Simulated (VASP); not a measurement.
# SnSe2 (P6/mmm) in VASP: single point with PBE

Aim: the single point of SnSe2 with PBE.

Program: VASP 6.6.1. These are calculated values, not measurements. Logs are shortened: lines on timing, memory, paths and dates and some standing lists are left out, and cuts for length are marked.

## 1. The cell of the first run

The structure is hexagonal, space group P6/mmm (No. 191). The conventional cell has a = 4.824 Å, b = 4.824 Å, c = 3.814 Å, α = 90.00°, β = 90.00°, γ = 120.00°. Within 4.4 Å of Sn (site symmetry 6/mmm) lie 12 Se at 3.38 Å and 2 Sn at 3.81 Å. Within 3.9 Å of Se (site symmetry -6m2) lie 5 Se at 2.78 to 3.81 Å and 6 Sn at 3.38 Å.

## 2. Single point, PBE

INCAR

```
PREC = Accurate
ENCUT = 500
EDIFF = 1E-6
ISMEAR = -1
SIGMA = 0.01
LREAL = F
LASPH = T
NELM = 120
ALGO = Normal
ISIF = 2
LWAVE = F
LCHARG = F
GGA = PE
NBANDS = 20
GGA_COMPAT = F
```

KPOINTS

```
Automatic mesh
0
Gamma
  4 4 4
```

POSCAR

```
SnSe2
1.0
    4.8235628838      0.0000000000      0.0000000000
   -2.4117814419      4.1773279942      0.0000000000
    0.0000000000      0.0000000000      3.8141835201
Sn Se
1 2
Direct
    0.0000000000      0.0000000000      0.0000000000
    0.3333333333      0.6666666667      0.5000000000
    0.6666666667      0.3333333333      0.5000000000
```

Potentials or basis: VASP PAW PBE potentials, release 64 (Sn_d, Se).

Command:

```sh
$ cat potpaw_PBE.64/Sn_d/POTCAR potpaw_PBE.64/Se/POTCAR > POTCAR
$ mpirun -np 1 vasp_std > vasp.out
```

OUTCAR:

```text
PREC = Accurate
   ENCUT = 500
   EDIFF = 1E-6
   ISMEAR = -1
   LREAL = F
   LASPH = T
   NELM = 120
   ISIF = 2
   GGA = PE

 ion  position               nearest neighbor table
   1  0.000  0.000  0.000-
   2  0.333  0.667  0.500-   3 2.78   3 2.78   3 2.78
   3  0.667  0.333  0.500-   2 2.78   2 2.78   2 2.78

  LATTYP: Found a hexagonal cell.
 ALAT       =     4.8235628838
 C/A-ratio  =     0.7907398767

  Lattice vectors:

 A1 = (   4.8235628838,   0.0000000000,   0.0000000000)
 A2 = (  -2.4117814419,   4.1773279942,   0.0000000000)
 A3 = (   0.0000000000,   0.0000000000,   3.8141835201)

Analysis of symmetry for initial positions (statically):
=====================================================================
 Subroutine PRICEL returns:
 Original cell was already a primitive cell.

 Routine SETGRP: Setting up the symmetry group for a
 hexagonal supercell.

 Subroutine GETGRP returns: Found 24 space group operations
 (whereof 24 operations were pure point group operations)
 out of a pool of 24 trial point group operations.

The static configuration has the point symmetry D_6h.

Analysis of symmetry for dynamics (positions and initial velocities):
=====================================================================
 Subroutine PRICEL returns:
 Original cell was already a primitive cell.

 Routine SETGRP: Setting up the symmetry group for a
 hexagonal supercell.

 Subroutine GETGRP returns: Found 24 space group operations
 (whereof 24 operations were pure point group operations)
 out of a pool of 24 trial point group operations.

The dynamic configuration has the point symmetry D_6h.

 Subroutine INISYM returns: Found 24 space group operations
 (whereof 24 operations are pure point group operations),
 and found     1 'primitive' translations

----------------------------------------------------------------------------------------

                                     Primitive cell

  volume of cell :      76.8543

  direct lattice vectors                    reciprocal lattice vectors
     4.823562884  0.000000000  0.000000000     0.207315635  0.119693737  0.000000000
    -2.411781442  4.177327994  0.000000000     0.000000000  0.239387475  0.000000000
     0.000000000  0.000000000  3.814183520     0.000000000  0.000000000  0.262179309

  length of vectors
     4.823562884  4.823562884  3.814183520     0.239387475  0.239387475  0.262179309

  position of ions in fractional coordinates (direct lattice)
     0.000000000  0.000000000  0.000000000
     0.333333333  0.666666667  0.500000000
     0.666666667  0.333333333  0.500000000

  ion indices of the primitive-cell ions
   primitive index   ion index
                 1           1
                 2           2
                 3           3

----------------------------------------------------------------------------------------

 KPOINTS: Automatic mesh

Automatic generation of k-mesh.
 Grid dimensions read from file:
 generate k-points for:    4    4    4

 Generating k-lattice:

  Cartesian coordinates                     Fractional coordinates (reciprocal lattice)
     0.051828909  0.029923434  0.000000000     0.250000000  0.000000000  0.000000000
     0.000000000  0.059846869  0.000000000     0.000000000  0.250000000  0.000000000
     0.000000000  0.000000000  0.065544827     0.000000000  0.000000000  0.250000000

  Length of vectors
     0.059846869  0.059846869  0.065544827

  Shift w.r.t. Gamma in fractional coordinates (k-lattice)
     0.000000000  0.000000000  0.000000000

 Subroutine IBZKPT returns following result:
 ===========================================

 Found     12 irreducible k-points:

 Following reciprocal coordinates:
            Coordinates               Weight
  0.000000  0.000000  0.000000      1.000000
  0.250000  0.000000  0.000000      6.000000
  0.500000  0.000000  0.000000      3.000000
  0.250000  0.250000  0.000000      6.000000
  0.000000  0.000000  0.250000      2.000000
  0.250000  0.000000  0.250000     12.000000
  0.500000  0.000000  0.250000      6.000000
  0.250000  0.250000  0.250000     12.000000
  0.000000  0.000000  0.500000      1.000000
  0.250000  0.000000  0.500000      6.000000
  0.500000  0.000000  0.500000      3.000000
  0.250000  0.250000  0.500000      6.000000
   k-points           NKPTS =     12   k-points in BZ     NKDIM =     12   number of bands    NBANDS=     20
   number of dos      NEDOS =    301   number of ions     NIONS =      3
   total plane-waves  NPLWV =  36288
   dimension x,y,z NGX =    36 NGY =   36 NGZ =   28
   dimension x,y,z NGXF=    72 NGYF=   72 NGZF=   56
   ions per type =               1   2
   NGX,Y,Z   is equivalent  to a cutoff of  12.41, 12.41, 12.20 a.u.
   NGXF,Y,Z  is equivalent  to a cutoff of  24.82, 24.82, 24.41 a.u.
 SYSTEM =  unknown system
   PREC   = accura    normal or accurate (medium, high low for compatibility)
   ISTART =      0    job   : 0-new  1-cont  2-samecut
   ICHARG =      2    charge: 1-file 2-atom 10-const
   ISPIN  =      1    spin polarized calculation?
   LNONCOLLINEAR =      F non collinear calculations
   LSORBIT =      F    spin-orbit coupling
   LASPH  =      T    aspherical Exc in radial PAW
   ENCUT  =  500.0 eV  36.75 Ry    6.06 a.u.   8.79  8.79  6.95*2*pi/ulx,y,z
   NELM   =    120;   NELMIN=  2; NELMDL= -5     # of ELM steps
   EDIFF  = 0.1E-05   stopping-criterion for ELM
   LREAL  =      F    real-space projection
[... 7 lines left out ...]
   TEBEG  =    0.0;   TEEND  =   0.0 temperature during run
   PSTRESS=    0.0 pullay stress
   NELECT =      26.0000    total number of electrons
   NUPDOWN=      -1.0000    fix difference up-down
   EMIN   =  10.00;   EMAX   =-10.00  energy-range for DOS
   EFERMI =   0.00;   METHOD = LEGACY
   ISMEAR =    -1;   SIGMA  =   0.01  broadening in eV -4-tet -1-fermi 0-gaus
   EFERMI_NEDOS =   21; number of points for ismear=-14 and -15
   IALGO  =     38    algorithm
   IMIX   =      4    mixing-type and parameters
     AMIX     =   0.40;   BMIX     =  1.00
     AMIX_MAG =   1.60;   BMIX_MAG =  1.00
  volume/ion in A,a.u.               =      25.62       172.88
  Fermi-wavevector in a.u.,A,eV,Ry     =   1.140713  2.155636 17.704272  1.301227
  Thomas-Fermi vector in A             =   2.277415
   LORBIT       =      0    0 simple, 1 ext, 2 COOP (PROOUT), +10 PAW based schemes
   GGA     = PE    functional components
   LHFCALC =     F    Hartree Fock is set to
   AEXX    =    0.0000 exact exchange contribution
   IVDW    =     0    specifies the selected vdW correction
   LEPSILON=     F    determine dielectric tensor
   LRPA    =     F    only Hartree local field effects (RPA)
 non-spin polarized calculation
  energy-cutoff  :      500.00
  volume of cell :       76.85
 maximum number of plane-waves:      1994
 NGX is ok and might be reduce to    36

 number of electron      25.9999993 magnetization

 Free energy of the ion-electron system (eV)
  ---------------------------------------------------
  ext. energy  EPLUGINS =         0.00000000
  ---------------------------------------------------
  free energy    TOTEN  =       -10.40438108 eV

  energy without entropy =      -10.40183410  energy(sigma->0) =      -10.40310759

 E-fermi :   5.1737     XC(G=0):  -9.8262

 val. band max:        5.0068071752   @ k =   0.2500   0.0000   0.0000
 cond. band min:       5.1770847592   @ k =   0.2500   0.0000   0.2500
 fundamental gap:      0.1702775840
 Fermi energy:         5.1737200380

 k-point     1 :       0.0000    0.0000    0.0000
  band No.  band energies     occupation
      1     -16.5535      2.00000
      2     -16.5449      2.00000
      3     -16.5449      2.00000
      4     -16.5257      2.00000
      5     -16.5257      2.00000
      6      -9.5106      2.00000
[... 12 lines left out ...]
     19      14.8551      0.00000
     20      14.8562      0.00000

 k-point     2 :       0.2500    0.0000    0.0000
  band No.  band energies     occupation
      1     -16.5528      2.00000
      2     -16.5455      2.00000
      3     -16.5432      2.00000
      4     -16.5264      2.00000
      5     -16.5258      2.00000
      6      -9.1363      2.00000
[... 12 lines left out ...]
     19      12.7742      0.00000
     20      13.9543      0.00000

 k-point     3 :       0.5000    0.0000    0.0000
  band No.  band energies     occupation
      1     -16.5523      2.00000
      2     -16.5460      2.00000
      3     -16.5414      2.00000
      4     -16.5272      2.00000
      5     -16.5260      2.00000
      6      -8.4408      2.00000
[... 12 lines left out ...]
     19      13.1508      0.00000
     20      13.5153      0.00000

 k-point     4 :       0.2500    0.2500    0.0000
  band No.  band energies     occupation
      1     -16.5521      2.00000
      2     -16.5450      2.00000
      3     -16.5426      2.00000
      4     -16.5269      2.00000
      5     -16.5263      2.00000
      6      -8.4768      2.00000
[... 12 lines left out ...]
     19      12.4914      0.00000
     20      12.5883      0.00000

 k-point     5 :       0.0000    0.0000    0.2500
  band No.  band energies     occupation
      1     -16.5439      2.00000
      2     -16.5439      2.00000
      3     -16.5329      2.00000
      4     -16.5325      2.00000
      5     -16.5325      2.00000
      6      -9.2897      2.00000
[... 12 lines left out ...]
     19      11.6225      0.00000
     20      12.0833      0.00000
[... 77 lines left out ...]
      6      -9.0363      2.00000
[... 12 lines left out ...]
     19      10.3115      0.00000
     20      16.0551      0.00000

 k-point    10 :       0.2500    0.0000    0.5000
  band No.  band energies     occupation
      1     -16.5432      2.00000
      2     -16.5421      2.00000
      3     -16.5414      2.00000
      4     -16.5399      2.00000
      5     -16.5113      2.00000
      6      -8.6869      2.00000
[... 12 lines left out ...]
     19      12.7643      0.00000
     20      13.5410      0.00000

 k-point    11 :       0.5000    0.0000    0.5000
  band No.  band energies     occupation
      1     -16.5446      2.00000
      2     -16.5434      2.00000
      3     -16.5403      2.00000
      4     -16.5400      2.00000
      5     -16.5104      2.00000
      6      -8.0566      2.00000
[... 12 lines left out ...]
     19      14.5240      0.00000
     20      14.8416      0.00000

 k-point    12 :       0.2500    0.2500    0.5000
  band No.  band energies     occupation
      1     -16.5435      2.00000
      2     -16.5425      2.00000
      3     -16.5413      2.00000
      4     -16.5408      2.00000
      5     -16.5105      2.00000
      6      -8.0806      2.00000
[... 12 lines left out ...]
     19      13.8813      0.00000
     20      14.5581      0.00000

------------------------ aborting loop because EDIFF is reached ----------------------------------------

  FORCE on cell =-STRESS in cart. coord.  units (eV):
  Direction    XX          YY          ZZ          XY          YZ          ZX
  --------------------------------------------------------------------------------------
  -------------------------------------------------------------------------------------
  Total       -0.3667027     -0.3667027     -1.0900404      0.0000000      0.0000000      0.0000000
  in kB       -7.6446313     -7.6446313    -22.7240144      0.0000000      0.0000000      0.0000000
  external PRESSURE =     -12.6710923 kB  Pullay stress =       0.0000000 kB

 VOLUME and BASIS-vectors are now :
 -----------------------------------------------------------------------------
  energy-cutoff  :      500.00
  volume of cell :       76.85
      direct lattice vectors                 reciprocal lattice vectors
     4.823562884  0.000000000  0.000000000     0.207315635  0.119693737  0.000000000
    -2.411781442  4.177327994  0.000000000     0.000000000  0.239387475  0.000000000
     0.000000000  0.000000000  3.814183520     0.000000000  0.000000000  0.262179309

 POSITION                                       TOTAL-FORCE (eV/Angst)
 -----------------------------------------------------------------------------------
      0.00000      0.00000      0.00000         0.000000      0.000000      0.000000
     -0.00000      2.78489      1.90709        -0.000000      0.000000     -0.000000
      2.41178      1.39244      1.90709         0.000000     -0.000000      0.000000
 -----------------------------------------------------------------------------------
    total drift:                                0.000000     -0.000000     -0.000000

  FREE ENERGIE OF THE ION-ELECTRON SYSTEM (eV)
  ---------------------------------------------------
  free  energy   TOTEN  =       -10.4043810814 eV

  energy  without entropy=      -10.4018341047  energy(sigma->0) =      -10.40310759
```

It took 21 s on 1 thread of Intel Xeon 8481C, shared host; peak memory 0.19 GiB.

Results:

| Quantity | Value |
| --- | --- |
| Free energy | -10.4044 eV |
| Pressure | -1.3 GPa |
| Band gap on the k mesh | zero (bands 13 and 14 overlap by 1.02 eV) |

Caveat: the k points lie up to 0.41 Å⁻¹ apart, too coarse for converged energies and pressures of a metal; spin-orbit coupling is left out, which moves the levels of the heavy elements.

The gap in the log of VASP goes by the Fermi energy; the results here count the filled bands.